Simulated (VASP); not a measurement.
# LaIn15O24 (a cell with a defect) in VASP: single point with PBE

Aim: the single point of LaIn15O24 (a cell with a defect) with PBE.

All numbers are computed with VASP 6.6.1; they aren't measurements. Logs are shortened: lines on timing, memory, paths and dates and some standing lists are left out, and cuts for length are marked.

### 1 The cell of the first run

The cell holds a defect, 40 atoms: a = 7.971 Å, b = 7.971 Å, c = 7.971 Å, α = 87.00°, β = 87.00°, γ = 87.00°.

### 2 Single point, PBE

INCAR reads:

```
SYSTEM = LaIn15O24
  PREC = Accurate
  ENCUT = 520
  EDIFF = 1E-6
  ISMEAR = -1
  SIGMA = 0.01
  LREAL = Auto
  LASPH = .True.
  NELM = 100
  ALGO = Normal
  ISIF = 2
  LWAVE = .False.
  LCHARG = .False.
  GGA = PE
  NBANDS = 201
  LUSENCCL = .False.
```

KPOINTS reads:

```
Automatic mesh
0
Gamma
  3 3 3
  0 0 0
```

POSCAR reads:

```
LaIn15O24
1.0
   -5.4870000000     -3.1679209270      4.8366666667
    5.4870000000     -3.1679209270      4.8366666667
    0.0000000000      6.3358418540      4.8366666667
La In O
1 15 24
Direct
    0.3573100000      0.3573100000      0.3573100000
    0.8573100000      0.8573100000      0.3573100000
    0.8573100000      0.3573100000      0.8573100000
    0.3573100000      0.8573100000      0.8573100000
    0.1426900000      0.1426900000      0.1426900000
    0.6426900000      0.6426900000      0.1426900000
    0.6426900000      0.1426900000      0.6426900000
    0.1426900000      0.6426900000      0.6426900000
    0.6426900000      0.6426900000      0.6426900000
    0.1426900000      0.1426900000      0.6426900000
    0.1426900000      0.6426900000      0.1426900000
    0.6426900000      0.1426900000      0.1426900000
    0.8573100000      0.8573100000      0.8573100000
    0.3573100000      0.3573100000      0.8573100000
    0.3573100000      0.8573100000      0.3573100000
    0.8573100000      0.3573100000      0.3573100000
    0.6010000000      0.3990000000      0.7500000000
    0.1010000000      0.8990000000      0.7500000000
    0.1010000000      0.3990000000      0.2500000000
    0.6010000000      0.8990000000      0.2500000000
    0.7500000000      0.6010000000      0.3990000000
    0.2500000000      0.1010000000      0.3990000000
    0.2500000000      0.6010000000      0.8990000000
    0.7500000000      0.1010000000      0.8990000000
    0.3990000000      0.7500000000      0.6010000000
    0.8990000000      0.2500000000      0.6010000000
    0.8990000000      0.7500000000      0.1010000000
    0.3990000000      0.2500000000      0.1010000000
    0.3990000000      0.6010000000      0.2500000000
    0.8990000000      0.1010000000      0.2500000000
    0.8990000000      0.6010000000      0.7500000000
    0.3990000000      0.1010000000      0.7500000000
    0.2500000000      0.3990000000      0.6010000000
    0.7500000000      0.8990000000      0.6010000000
    0.7500000000      0.3990000000      0.1010000000
    0.2500000000      0.8990000000      0.1010000000
    0.6010000000      0.2500000000      0.3990000000
    0.1010000000      0.7500000000      0.3990000000
    0.1010000000      0.2500000000      0.8990000000
    0.6010000000      0.7500000000      0.8990000000
```

Potentials or basis: VASP PAW PBE potentials, release 64 (La, In_d, O).

Started as:

```
$ cat potpaw_PBE.64/La/POTCAR potpaw_PBE.64/In_d/POTCAR potpaw_PBE.64/O/POTCAR > POTCAR
$ mpirun -np 1 vasp_std > vasp.out
```

OUTCAR:

```text
SYSTEM = LaIn15O24
   PREC = Accurate
   ENCUT = 520
   EDIFF = 1E-6
   ISMEAR = -1
   LREAL = Auto
   LASPH = .True.
   NELM = 100
   ISIF = 2
   GGA = PE

 ion  position               nearest neighbor table
   1  0.357  0.357  0.357-  33 2.12  29 2.12  37 2.12  28 2.26  22 2.26  19 2.26   5 3.11  10 3.24
                            11 3.24  12 3.24   6 3.61   8 3.61   7 3.61
   2  0.857  0.857  0.357-  34 2.12  30 2.12  38 2.12  27 2.26  21 2.26  20 2.26   6 3.11   9 3.24
                            11 3.24  12 3.24   5 3.61   8 3.61   7 3.61  13 3.99  13 3.99  16 3.99
   3  0.857  0.357  0.857-  35 2.12  31 2.12  39 2.12  26 2.26  24 2.26  17 2.26   7 3.11  12 3.24
                            10 3.24   9 3.24   8 3.61   6 3.61   5 3.61  16 3.99  16 3.99  13 3.99
   4  0.357  0.857  0.857-  36 2.12  32 2.12  40 2.12  25 2.26  23 2.26  18 2.26   8 3.11  11 3.24
                            10 3.24   9 3.24   7 3.61   6 3.61   5 3.61  15 3.99  15 3.99  13 3.99
   5  0.143  0.143  0.143-  39 2.12  30 2.12  36 2.12  28 2.26  22 2.26  19 2.26   1 3.11  14 3.24
                            15 3.24  16 3.24   2 3.61   4 3.61   3 3.61  10 3.99  10 3.99  11 3.99
   6  0.643  0.643  0.143-  40 2.12  29 2.12  35 2.12  27 2.26  21 2.26  20 2.26   2 3.11  13 3.24
                            15 3.24  16 3.24   1 3.61   4 3.61   3 3.61   9 3.99   9 3.99  11 3.99
   7  0.643  0.143  0.643-  37 2.12  32 2.12  34 2.12  26 2.26  24 2.26  17 2.26   3 3.11  16 3.24
                            14 3.24  13 3.24   4 3.61   2 3.61   1 3.61  12 3.99  12 3.99  10 3.99
   8  0.143  0.643  0.643-  38 2.12  31 2.12  33 2.12  25 2.26  23 2.26  18 2.26   4 3.11  15 3.24
                            14 3.24  13 3.24   3 3.61   2 3.61   1 3.61  11 3.99  11 3.99  10 3.99
   9  0.643  0.643  0.643-  21 2.12  17 2.12  25 2.12  34 2.26  40 2.26  31 2.26  13 3.11   2 3.24
                             4 3.24   3 3.24  14 3.61  15 3.61  16 3.61   6 3.99   6 3.99   8 3.99
  10  0.143  0.143  0.643-  22 2.12  18 2.12  26 2.12  33 2.26  39 2.26  32 2.26  14 3.11   1 3.24
[... 35 lines left out ...]
  39  0.101  0.250  0.899-   5 2.12   3 2.12  10 2.26  14 2.26
  40  0.601  0.750  0.899-   6 2.12   4 2.12   9 2.26  13 2.26

  LATTYP: Found a trigonal (rhomboedric) cell.
 ALAT       =     7.9709620777
 COS(alpha) =     0.0522835256

  Lattice vectors:

 A1 = (  -5.4870000000,  -3.1679209270,   4.8366666667)
 A2 = (   5.4870000000,  -3.1679209270,   4.8366666667)
 A3 = (   0.0000000000,   6.3358418540,   4.8366666667)

Analysis of symmetry for initial positions (statically):
=====================================================================
 Subroutine PRICEL returns:
 Original cell was already a primitive cell.

 Routine SETGRP: Setting up the symmetry group for a
 trigonal (rhombohedral) supercell.

 Subroutine GETGRP returns: Found  3 space group operations
 (whereof  3 operations were pure point group operations)
 out of a pool of 12 trial point group operations.

The static configuration has the point symmetry C_3 .

Analysis of symmetry for dynamics (positions and initial velocities):
=====================================================================
 Subroutine PRICEL returns:
 Original cell was already a primitive cell.

 Routine SETGRP: Setting up the symmetry group for a
 trigonal (rhombohedral) supercell.

 Subroutine GETGRP returns: Found  3 space group operations
 (whereof  3 operations were pure point group operations)
 out of a pool of 12 trial point group operations.

The dynamic configuration has the point symmetry C_3 .

 Subroutine INISYM returns: Found  3 space group operations
 (whereof  3 operations are pure point group operations),
 and found     1 'primitive' translations

----------------------------------------------------------------------------------------

                                     Primitive cell

  volume of cell :     504.4367

  direct lattice vectors                    reciprocal lattice vectors
    -5.487000000 -3.167920927  4.836666667    -0.091124476 -0.052610741  0.068917988
     5.487000000 -3.167920927  4.836666667     0.091124476 -0.052610741  0.068917988
     0.000000000  6.335841854  4.836666667     0.000000000  0.105221482  0.068917988

  length of vectors
     7.970962078  7.970962078  7.970962078     0.125782547  0.125782547  0.125782547

  position of ions in fractional coordinates (direct lattice)
     0.357310000  0.357310000  0.357310000
     0.857310000  0.857310000  0.357310000
     0.857310000  0.357310000  0.857310000
     0.357310000  0.857310000  0.857310000
     0.142690000  0.142690000  0.142690000
     0.642690000  0.642690000  0.142690000
[... 32 lines left out ...]
     0.101000000  0.250000000  0.899000000
     0.601000000  0.750000000  0.899000000

  ion indices of the primitive-cell ions
   primitive index   ion index
                 1           1
                 2           2
                 3           3
                 4           4
                 5           5
                 6           6
[... 32 lines left out ...]
                39          39
                40          40

----------------------------------------------------------------------------------------

 KPOINTS: Automatic mesh

Automatic generation of k-mesh.
 Grid dimensions read from file:
 generate k-points for:    3    3    3

 Generating k-lattice:

  Cartesian coordinates                     Fractional coordinates (reciprocal lattice)
    -0.030374825 -0.017536914  0.022972663     0.333333333  0.000000000 -0.000000000
     0.030374825 -0.017536914  0.022972663     0.000000000  0.333333333 -0.000000000
     0.000000000  0.035073827  0.022972663    -0.000000000 -0.000000000  0.333333333

  Length of vectors
     0.041927516  0.041927516  0.041927516

  Shift w.r.t. Gamma in fractional coordinates (k-lattice)
     0.000000000  0.000000000  0.000000000

 Subroutine IBZKPT returns following result:
 ===========================================

 Found      6 irreducible k-points:

 Following reciprocal coordinates:
            Coordinates               Weight
  0.000000  0.000000  0.000000      1.000000
  0.333333  0.000000  0.000000      6.000000
  0.333333  0.333333  0.000000      6.000000
 -0.333333  0.333333  0.000000      6.000000
  0.333333  0.333333  0.333333      2.000000
 -0.333333  0.333333  0.333333      6.000000
   k-points           NKPTS =      6   k-points in BZ     NKDIM =      6   number of bands    NBANDS=    201
   number of dos      NEDOS =    301   number of ions     NIONS =     40
   total plane-waves  NPLWV = 216000
   dimension x,y,z NGX =    60 NGY =   60 NGZ =   60
   dimension x,y,z NGXF=   120 NGYF=  120 NGZF=  120
   ions per type =               1  15  24
   NGX,Y,Z   is equivalent  to a cutoff of  12.51, 12.51, 12.51 a.u.
   NGXF,Y,Z  is equivalent  to a cutoff of  25.03, 25.03, 25.03 a.u.
 SYSTEM =  LaIn15O24
   PREC   = accura    normal or accurate (medium, high low for compatibility)
   ISTART =      0    job   : 0-new  1-cont  2-samecut
   ICHARG =      2    charge: 1-file 2-atom 10-const
   ISPIN  =      1    spin polarized calculation?
   LNONCOLLINEAR =      F non collinear calculations
   LSORBIT =      F    spin-orbit coupling
   LASPH  =      T    aspherical Exc in radial PAW
   ENCUT  =  520.0 eV  38.22 Ry    6.18 a.u.  14.82 14.82 14.82*2*pi/ulx,y,z
   NELM   =    100;   NELMIN=  2; NELMDL= -5     # of ELM steps
   EDIFF  = 0.1E-05   stopping-criterion for ELM
   LREAL  =      T    real-space projection
   EDIFFG = 0.1E-04   stopping-criterion for IOM
   NSW    =      0    number of steps for IOM
   IBRION =     -1    ionic relax: 0-MD 1-quasi-New 2-CG
   NFREE  =      0    steps in history (QN), initial steepest desc. (CG)
   ISIF   =      2    stress and relaxation
   ISYM   =      2    0-nonsym 1-usesym 2-fastsym
   POTIM  = 0.5000    time-step for ionic-motion
   TEBEG  =    0.0;   TEEND  =   0.0 temperature during run
   PSTRESS=    0.0 pullay stress
   NELECT =     350.0000    total number of electrons
   NUPDOWN=      -1.0000    fix difference up-down
   EMIN   =  10.00;   EMAX   =-10.00  energy-range for DOS
   EFERMI =   0.00;   METHOD = LEGACY
   ISMEAR =    -1;   SIGMA  =   0.01  broadening in eV -4-tet -1-fermi 0-gaus
   EFERMI_NEDOS =   21; number of points for ismear=-14 and -15
   IALGO  =     38    algorithm
   IMIX   =      4    mixing-type and parameters
     AMIX     =   0.40;   BMIX     =  1.00
     AMIX_MAG =   1.60;   BMIX_MAG =  1.00
  volume/ion in A,a.u.               =      12.61        85.10
  Fermi-wavevector in a.u.,A,eV,Ry     =   1.449312  2.738803 28.579117  2.100506
  Thomas-Fermi vector in A             =   2.567053
   LORBIT       =      0    0 simple, 1 ext, 2 COOP (PROOUT), +10 PAW based schemes
   GGA     = PE    functional components
   LHFCALC =     F    Hartree Fock is set to
   AEXX    =    0.0000 exact exchange contribution
   IVDW    =     0    specifies the selected vdW correction
   LEPSILON=     F    determine dielectric tensor
   LRPA    =     F    only Hartree local field effects (RPA)
 non-spin polarized calculation
  energy-cutoff  :      520.00
  volume of cell :      504.44
 maximum number of plane-waves:     13620
   NGX = 29   NGY = 29   NGZ = 29

 number of electron     350.0000012 magnetization

 Free energy of the ion-electron system (eV)
  ---------------------------------------------------
  ext. energy  EPLUGINS =         0.00000000
  ---------------------------------------------------
  free energy    TOTEN  =      -225.41655914 eV

  energy without entropy =     -225.41655914  energy(sigma->0) =     -225.41655914

 E-fermi :   6.6363     XC(G=0): -11.2632

 val. band max:        6.3264025505   @ k =   0.3333   0.3333   0.3333
 cond. band min:       7.4406642774   @ k =   0.0000   0.0000   0.0000
 fundamental gap:      1.1142617269
 Fermi energy:         6.6362761861

 k-point     1 :       0.0000    0.0000    0.0000
  band No.  band energies     occupation
      1     -21.9710      2.00000
      2     -11.7741      2.00000
      3     -11.7046      2.00000
      4     -11.7046      2.00000
      5     -11.5879      2.00000
      6     -11.2954      2.00000
[... 1129 lines left out ...]
    186      11.8493      0.00000
    187      11.9208      0.00000
 [bands above 187 left out]

------------------------ aborting loop because EDIFF is reached ----------------------------------------

  FORCE on cell =-STRESS in cart. coord.  units (eV):
  Direction    XX          YY          ZZ          XY          YZ          ZX
  --------------------------------------------------------------------------------------
  -------------------------------------------------------------------------------------
  Total       46.5533018     46.5533018     40.2706189     -0.0000001      0.0000000     -0.0000000
  in kB      147.8612489    147.8612489    127.9063735     -0.0000004      0.0000000     -0.0000000
  external PRESSURE =     141.2096238 kB  Pullay stress =       0.0000000 kB

 VOLUME and BASIS-vectors are now :
 -----------------------------------------------------------------------------
  energy-cutoff  :      520.00
  volume of cell :      504.44
      direct lattice vectors                 reciprocal lattice vectors
    -5.487000000 -3.167920927  4.836666667    -0.091124476 -0.052610741  0.068917988
     5.487000000 -3.167920927  4.836666667     0.091124476 -0.052610741  0.068917988
     0.000000000  6.335841854  4.836666667     0.000000000  0.105221482  0.068917988

 POSITION                                       TOTAL-FORCE (eV/Angst)
 -----------------------------------------------------------------------------------
      0.00000      0.00000      5.18457         0.000000      0.000000      1.637938
      0.00000     -3.16792     10.02123         0.054407     -0.030873      0.051413
     -2.74350      1.58396     10.02123        -0.053940     -0.031681      0.051413
      2.74350      1.58396     10.02123        -0.000466      0.062554      0.051413
      0.00000      0.00000      2.07043         0.000000      0.000000     -0.566587
      0.00000     -3.16792      6.90710         0.145197     -0.152727      0.036937
[... 32 lines left out ...]
      0.81756      4.58398      6.04583        -0.082651     -0.007306      0.006380
      0.81756      1.41606     10.88250        -0.075282     -0.152928     -0.015948
 -----------------------------------------------------------------------------------
    total drift:                               -0.000000      0.000000     -0.007205

  FREE ENERGIE OF THE ION-ELECTRON SYSTEM (eV)
  ---------------------------------------------------
  free  energy   TOTEN  =      -225.4165591419 eV

  energy  without entropy=     -225.4165591419  energy(sigma->0) =     -225.41655914
```

It took 5.7 min on 1 × NVIDIA H100 80GB with 1 thread of Intel Xeon Platinum 8481C at 2.70GHz (Sapphire Rapids), shared host; peak memory 1.6 GiB.

Results:

```yaml
Free_energy: -225.4166 eV
Pressure: 14.1 GPa
Largest_force: 3.745 eV/Å
Band_gap_on_the_k_mesh: 1.11 eV
```

Forces on the atoms (eV/Å):
```
La   0.000  0.000  1.638
In   0.054 -0.031  0.051
In  -0.054 -0.032  0.051
In   0.000  0.063  0.051
In   0.000  0.000 -0.567
In   0.145 -0.153  0.037
In  -0.205 -0.049  0.037
In   0.060  0.202  0.037
In   0.000  0.000  0.138
In   0.020  0.336 -0.082
In   0.281 -0.185 -0.082
In  -0.301 -0.151 -0.082
In   0.000  0.000  0.006
In   0.035  0.087 -0.105
In   0.057 -0.074 -0.105
In  -0.093 -0.013 -0.105
O   -0.109 -0.041 -0.037
O   -0.153 -0.011  0.000
O    1.571  0.110 -1.753
O   -0.102 -0.035  0.089
O    0.090 -0.074 -0.037
O   -0.881  1.305 -1.753
O    0.081 -0.071  0.089
O    0.086 -0.127  0.000
O    0.019  0.115 -0.037
O    0.021  0.106  0.089
O    0.067  0.138  0.000
O   -0.690 -1.415 -1.753
O    2.023 -2.772  1.498
O    0.048 -0.068  0.006
O    0.170  0.011 -0.016
O    0.145 -0.100 -0.094
O    1.389  3.138  1.498
O   -0.095  0.142 -0.016
O    0.014  0.176 -0.094
O    0.035  0.075  0.006
O   -3.412 -0.366  1.498
O   -0.159 -0.076 -0.094
O   -0.083 -0.007  0.006
O   -0.075 -0.153 -0.016
```

Caveat: spin-orbit coupling is left out, which moves the levels of the heavy elements.
